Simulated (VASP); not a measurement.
# InGaTe2 (I4/mcm) in VASP: single point with LDA

Aim: the single point of InGaTe2 with LDA.

Program: VASP 6.6.1. These are calculated values, not measurements. Logs are shortened: lines on timing, memory, paths and dates and some standing lists are left out, and cuts for length are marked.

## (1) The cell of the first run

Symmetry: I4/mcm, No. 140, tetragonal system. Conventional cell: a = 8.570 Å, b = 8.570 Å, c = 6.820 Å, α = 90.00°, β = 90.00°, γ = 90.00°. Within 4.5 Å of In (site symmetry 422) lie 2 In at 3.41 Å and 8 Te at 3.61 Å and 4 Ga at 4.29 Å. Within 3.5 Å of Ga (site symmetry -42m) lie 4 Te at 2.69 Å and 2 Ga at 3.41 Å. Te (site symmetry m2m) has 2 Ga at 2.69 Å and 4 In at 3.61 Å within 3.7 Å.

## (2) Single point, LDA

Input file INCAR:

```
PREC     = Accurate       # precision mode
ENCUT    = 500            # plane-wave cutoff, eV
EDIFF    = 1E-6           # SCF threshold, eV
ISMEAR   = 0              # smearing method
SIGMA    = 0.01           # smearing width, eV
LREAL    = F              # projectors in reciprocal space
LASPH    = T              # aspherical terms in the spheres
NELM     = 120            # most SCF steps
ALGO     = Normal         # electronic algorithm
ISIF     = 2              # what is computed and relaxed
LWAVE    = F              # write WAVECAR
LCHARG   = F              # write CHGCAR
NBANDS   = 48             # bands
GGA_COMPAT= F
```

Input file KPOINTS:

```
Automatic mesh
0
Gamma
  4 4 4
```

Input file POSCAR:

```
InGaTe2
1.0
    6.9535897923      0.0000001169      0.0000002383
   -3.6093997962      5.9434538874      0.0000002383
   -1.6720952058     -2.9717273712      6.0601439796
In Ga Te
2 2 4
Direct
    0.7500000000      0.7500000000      0.0000000000
    0.2500000000      0.2500000000      0.0000000000
    0.2500000000      0.7500000000      0.5000000000
    0.7500000000      0.2500000000      0.5000000000
    0.1713270000      0.6713270000      0.8426540000
    0.6713270000      0.8286730000      0.5000000000
    0.3286730000      0.1713270000      0.5000000000
    0.8286730000      0.3286730000      0.1573460000
```

Potentials or basis: VASP PAW LDA potentials, release 64 (In_d, Ga_d, Te).

The run is started by

```sh
cat potpaw_LDA.64/In_d/POTCAR potpaw_LDA.64/Ga_d/POTCAR potpaw_LDA.64/Te/POTCAR > POTCAR
mpirun -np 1 vasp_std > vasp.out
```

OUTCAR:

```text
PREC = Accurate
   ENCUT = 500
   EDIFF = 1E-6
   ISMEAR = 0
   LREAL = F
   LASPH = T
   NELM = 120
   ISIF = 2

 ion  position               nearest neighbor table
   1  0.750  0.750  0.000-   2 3.41   2 3.41   7 3.61   5 3.61   6 3.61   6 3.61   5 3.61   8 3.61
                             7 3.61   8 3.61
   2  0.250  0.250  0.000-   1 3.41   1 3.41   6 3.61   8 3.61   7 3.61   7 3.61   8 3.61   5 3.61
                             6 3.61   5 3.61
   3  0.250  0.750  0.500-   6 2.69   5 2.69   8 2.69   7 2.69
   4  0.750  0.250  0.500-   7 2.69   8 2.69   5 2.69   6 2.69
   5  0.171  0.671  0.843-   3 2.69   4 2.69   1 3.61   1 3.61   2 3.61   2 3.61
   6  0.671  0.829  0.500-   3 2.69   4 2.69   2 3.61   1 3.61   1 3.61   2 3.61
   7  0.329  0.171  0.500-   4 2.69   3 2.69   1 3.61   2 3.61   2 3.61   1 3.61
   8  0.829  0.329  0.157-   4 2.69   3 2.69   2 3.61   2 3.61   1 3.61   1 3.61

  LATTYP: Found a body centered tetragonal cell.
 ALAT       =     8.5703381430
 C/A-ratio  =     0.7957324193

  Lattice vectors:

 A1 = (   6.9535897923,   0.0000001169,   0.0000002383)
 A2 = (  -3.6093997962,   5.9434538874,   0.0000002383)
 A3 = (  -1.6720952058,  -2.9717273712,   6.0601439796)

Analysis of symmetry for initial positions (statically):
=====================================================================
 Subroutine PRICEL returns:
 Original cell was already a primitive cell.

 Routine SETGRP: Setting up the symmetry group for a
 body centered tetragonal supercell.

 Subroutine GETGRP returns: Found 16 space group operations
 (whereof  8 operations were pure point group operations)
 out of a pool of 16 trial point group operations.

The static configuration has the point symmetry C_4h.
 The point group associated with its full space group is D_4h.

Analysis of symmetry for dynamics (positions and initial velocities):
=====================================================================
 Subroutine PRICEL returns:
 Original cell was already a primitive cell.

 Routine SETGRP: Setting up the symmetry group for a
 body centered tetragonal supercell.

 Subroutine GETGRP returns: Found 16 space group operations
 (whereof  8 operations were pure point group operations)
 out of a pool of 16 trial point group operations.

The dynamic configuration has the point symmetry C_4h.
 The point group associated with its full space group is D_4h.

 Subroutine INISYM returns: Found 16 space group operations
 (whereof  8 operations are pure point group operations),
 and found     1 'primitive' translations

----------------------------------------------------------------------------------------

                                     Primitive cell

  volume of cell :     250.4557

  direct lattice vectors                    reciprocal lattice vectors
     6.953589792  0.000000117  0.000000238     0.143810607  0.087334733  0.082506298
    -3.609399796  5.943453887  0.000000238    -0.000000006  0.168252329  0.082506298
    -1.672095206 -2.971727371  6.060143980    -0.000000006 -0.000000010  0.165012575

  length of vectors
     6.953589792  6.953589792  6.953589792     0.187392997  0.187392997  0.165012575

  position of ions in fractional coordinates (direct lattice)
     0.750000000  0.750000000  1.000000000
     0.250000000  0.250000000  1.000000000
     0.250000000  0.750000000  0.500000000
     0.750000000  0.250000000  0.500000000
     0.171327000  0.671327000  0.842654000
     0.671327000  0.828673000  0.500000000
     0.328673000  0.171327000  0.500000000
     0.828673000  0.328673000  0.157346000

  ion indices of the primitive-cell ions
   primitive index   ion index
                 1           1
                 2           2
                 3           3
                 4           4
                 5           5
                 6           6
                 7           7
                 8           8

----------------------------------------------------------------------------------------

 KPOINTS: Automatic mesh

Automatic generation of k-mesh.
 Grid dimensions read from file:
 generate k-points for:    4    4    4

 Generating k-lattice:

  Cartesian coordinates                     Fractional coordinates (reciprocal lattice)
     0.035952652  0.021833683  0.020626574     0.250000000  0.000000000  0.000000000
    -0.000000001  0.042063082  0.020626574     0.000000000  0.250000000 -0.000000000
    -0.000000001 -0.000000003  0.041253144     0.000000000 -0.000000000  0.250000000

  Length of vectors
     0.046848249  0.046848249  0.041253144

  Shift w.r.t. Gamma in fractional coordinates (k-lattice)
     0.000000000  0.000000000  0.000000000

 Subroutine IBZKPT returns following result:
 ===========================================

 Found     13 irreducible k-points:

 Following reciprocal coordinates:
            Coordinates               Weight
  0.000000  0.000000  0.000000      1.000000
  0.250000 -0.000000  0.000000      8.000000
  0.500000 -0.000000  0.000000      4.000000
  0.250000  0.250000  0.000000      8.000000
  0.500000  0.250000  0.000000     16.000000
 -0.250000  0.250000  0.000000      4.000000
  0.500000  0.500000  0.000000      2.000000
  0.250000  0.250000  0.250000      2.000000
 -0.250000  0.250000  0.250000      4.000000
  0.500000  0.500000  0.250000      4.000000
 -0.250000  0.500000  0.250000      8.000000
 -0.250000 -0.250000  0.250000      2.000000
  0.500000  0.500000  0.500000      1.000000
   k-points           NKPTS =     13   k-points in BZ     NKDIM =     13   number of bands    NBANDS=     48
   number of dos      NEDOS =    301   number of ions     NIONS =      8
   total plane-waves  NPLWV = 157464
   dimension x,y,z NGX =    54 NGY =   54 NGZ =   54
   dimension x,y,z NGXF=   108 NGYF=  108 NGZF=  108
   ions per type =               2   2   4
   NGX,Y,Z   is equivalent  to a cutoff of  12.91, 12.91, 12.91 a.u.
   NGXF,Y,Z  is equivalent  to a cutoff of  25.82, 25.82, 25.82 a.u.
 SYSTEM =  unknown system
   PREC   = accura    normal or accurate (medium, high low for compatibility)
   ISTART =      0    job   : 0-new  1-cont  2-samecut
   ICHARG =      2    charge: 1-file 2-atom 10-const
   ISPIN  =      1    spin polarized calculation?
   LNONCOLLINEAR =      F non collinear calculations
   LSORBIT =      F    spin-orbit coupling
   LASPH  =      T    aspherical Exc in radial PAW
   ENCUT  =  500.0 eV  36.75 Ry    6.06 a.u.  12.68 12.68 12.68*2*pi/ulx,y,z
   NELM   =    120;   NELMIN=  2; NELMDL= -5     # of ELM steps
   EDIFF  = 0.1E-05   stopping-criterion for ELM
   LREAL  =      F    real-space projection
   EDIFFG = 0.1E-04   stopping-criterion for IOM
   NSW    =      0    number of steps for IOM
   IBRION =     -1    ionic relax: 0-MD 1-quasi-New 2-CG
   NFREE  =      0    steps in history (QN), initial steepest desc. (CG)
   ISIF   =      2    stress and relaxation
   ISYM   =      2    0-nonsym 1-usesym 2-fastsym
   POTIM  = 0.5000    time-step for ionic-motion
   TEBEG  =    0.0;   TEEND  =   0.0 temperature during run
   PSTRESS=    0.0 pullay stress
   NELECT =      76.0000    total number of electrons
   NUPDOWN=      -1.0000    fix difference up-down
   EMIN   =  10.00;   EMAX   =-10.00  energy-range for DOS
   EFERMI =   0.00;   METHOD = LEGACY
   ISMEAR =     0;   SIGMA  =   0.01  broadening in eV -4-tet -1-fermi 0-gaus
   EFERMI_NEDOS =   21; number of points for ismear=-14 and -15
   IALGO  =     38    algorithm
   IMIX   =      4    mixing-type and parameters
     AMIX     =   0.40;   BMIX     =  1.00
     AMIX_MAG =   1.60;   BMIX_MAG =  1.00
  volume/ion in A,a.u.               =      31.31       211.27
  Fermi-wavevector in a.u.,A,eV,Ry     =   1.100109  2.078905 16.466312  1.210240
  Thomas-Fermi vector in A             =   2.236515
   LORBIT       =      0    0 simple, 1 ext, 2 COOP (PROOUT), +10 PAW based schemes
   GGA     = CA    functional components
   LHFCALC =     F    Hartree Fock is set to
   AEXX    =    0.0000 exact exchange contribution
   IVDW    =     0    specifies the selected vdW correction
   LEPSILON=     F    determine dielectric tensor
   LRPA    =     F    only Hartree local field effects (RPA)
 non-spin polarized calculation
 Gauss-broadening in eV      SIGMA  =   0.01
  energy-cutoff  :      500.00
  volume of cell :      250.46
 maximum number of plane-waves:      6379
 NGX is ok and might be reduce to    54

 number of electron      76.0000001 magnetization

 Free energy of the ion-electron system (eV)
  ---------------------------------------------------
  ext. energy  EPLUGINS =         0.00000000
  ---------------------------------------------------
  free energy    TOTEN  =       -30.55181686 eV

  energy without entropy =      -30.55181686  energy(sigma->0) =      -30.55181686

 E-fermi :   4.8601     XC(G=0):  -9.4307

 val. band max:        4.7974309044   @ k =   0.5000   0.5000   0.5000
 cond. band min:       4.9207350996   @ k =   0.5000   0.5000   0.5000
 fundamental gap:      0.1233041951
 Fermi energy:         4.8600650766

 k-point     1 :       0.0000    0.0000    0.0000
  band No.  band energies     occupation
      1     -10.4557      2.00000
      2     -10.4557      2.00000
      3     -10.4212      2.00000
      4     -10.4104      2.00000
      5     -10.3764      2.00000
      6     -10.3754      2.00000
[... 40 lines left out ...]
     47       9.6212      0.00000
     48       9.6212      0.00000

 k-point     2 :       0.2500   -0.0000    0.0000
  band No.  band energies     occupation
      1     -10.4492      2.00000
      2     -10.4491      2.00000
      3     -10.4083      2.00000
      4     -10.4058      2.00000
      5     -10.3823      2.00000
      6     -10.3823      2.00000
[... 40 lines left out ...]
     47       9.1026      0.00000
     48       9.4178      0.00000

 k-point     3 :       0.5000   -0.0000    0.0000
  band No.  band energies     occupation
      1     -10.4408      2.00000
      2     -10.4408      2.00000
      3     -10.3967      2.00000
      4     -10.3967      2.00000
      5     -10.3910      2.00000
      6     -10.3910      2.00000
[... 40 lines left out ...]
     47       8.7703      0.00000
     48       8.7703      0.00000

 k-point     4 :       0.2500    0.2500    0.0000
  band No.  band energies     occupation
      1     -10.4408      2.00000
      2     -10.4407      2.00000
      3     -10.3973      2.00000
      4     -10.3960      2.00000
      5     -10.3910      2.00000
      6     -10.3910      2.00000
[... 397 lines left out ...]
     47       8.7495      0.00000
     48       8.7919      0.00000

 k-point    12 :      -0.2500   -0.2500    0.2500
  band No.  band energies     occupation
      1     -10.4407      2.00000
      2     -10.4407      2.00000
      3     -10.3979      2.00000
      4     -10.3954      2.00000
      5     -10.3910      2.00000
      6     -10.3910      2.00000
[... 40 lines left out ...]
     47       8.9547      0.00000
     48       8.9558      0.00000

 k-point    13 :       0.5000    0.5000    0.5000
  band No.  band energies     occupation
      1     -10.4551      2.00000
      2     -10.4551      2.00000
      3     -10.4212      2.00000
      4     -10.4059      2.00000
      5     -10.3778      2.00000
      6     -10.3755      2.00000
[... 40 lines left out ...]
     47       8.0191      0.00000
     48       8.0191      0.00000

------------------------ aborting loop because EDIFF is reached ----------------------------------------

  FORCE on cell =-STRESS in cart. coord.  units (eV):
  Direction    XX          YY          ZZ          XY          YZ          ZX
  --------------------------------------------------------------------------------------
  -------------------------------------------------------------------------------------
  Total       -5.5638941     -5.8996051     -5.4083723     -0.2764009     -0.0000000     -0.0000000
  in kB      -35.5925013    -37.7400606    -34.5976204     -1.7681498     -0.0000003     -0.0000001
  external PRESSURE =     -35.9767275 kB  Pullay stress =       0.0000000 kB

 VOLUME and BASIS-vectors are now :
 -----------------------------------------------------------------------------
  energy-cutoff  :      500.00
  volume of cell :      250.46
      direct lattice vectors                 reciprocal lattice vectors
     6.953589792  0.000000117  0.000000238     0.143810607  0.087334733  0.082506298
    -3.609399796  5.943453887  0.000000238    -0.000000006  0.168252329  0.082506298
    -1.672095206 -2.971727371  6.060143980    -0.000000006 -0.000000010  0.165012575

 POSITION                                       TOTAL-FORCE (eV/Angst)
 -----------------------------------------------------------------------------------
      2.50814      4.45759      0.00000        -0.000000     -0.000000     -0.000000
      0.83605      1.48586      0.00000         0.000000     -0.000000      0.000000
     -1.80470      2.97173      3.03007         0.000000      0.000000      0.000000
      3.47679     -0.00000      3.03007        -0.000000      0.000000      0.000000
     -2.64075      1.48586      5.10660         0.000000      0.000000     -0.258711
      0.84107      3.43932      3.03007        -0.225470      0.126865     -0.000000
      0.83102     -0.46759      3.03007         0.225470     -0.126865      0.000000
      4.31284      1.48586      0.95354        -0.000000     -0.000000      0.258711
 -----------------------------------------------------------------------------------
    total drift:                               -0.000000      0.000000     -0.000000

  FREE ENERGIE OF THE ION-ELECTRON SYSTEM (eV)
  ---------------------------------------------------
  free  energy   TOTEN  =       -30.5518168620 eV

  energy  without entropy=      -30.5518168620  energy(sigma->0) =      -30.55181686
```

Run time: 3.8 min. Hardware: 1 thread of Intel Xeon 8481C, shared host; peak memory 0.38 GiB.

What came out:

- Free energy: -30.5518 eV
- Pressure: -3.6 GPa
- Largest force: 0.259 eV/Å
- Band gap on the k mesh: 0.12 eV

Forces on the atoms (eV/Å):
```
In   0.000  0.000  0.000
In   0.000  0.000  0.000
Ga   0.000  0.000  0.000
Ga   0.000  0.000  0.000
Te   0.000  0.000 -0.259
Te  -0.225  0.127  0.000
Te   0.225 -0.127  0.000
Te   0.000  0.000  0.259
```

Levels at points of the mesh, in eV from the valence-band top:
```
           k point  band 36  band 37  band 38  band 39  band 40  band 41
(0.00, 0.00, 0.00)    -1.28    -1.10    -0.68     1.97     2.43     2.43
(0.50, 0.00, 0.00)    -1.27    -0.96    -0.96     1.08     1.08     2.29
(0.50, 0.50, 0.00)    -1.15    -1.07    -0.80     0.84     0.88     1.52
(0.50, 0.50, 0.50)    -1.69    -0.76     0.00     0.12     1.19     2.35
```

Caveat: the cell stands under tension; spin-orbit coupling is left out, which moves the levels of the heavy elements. A k mesh can miss the band edges.
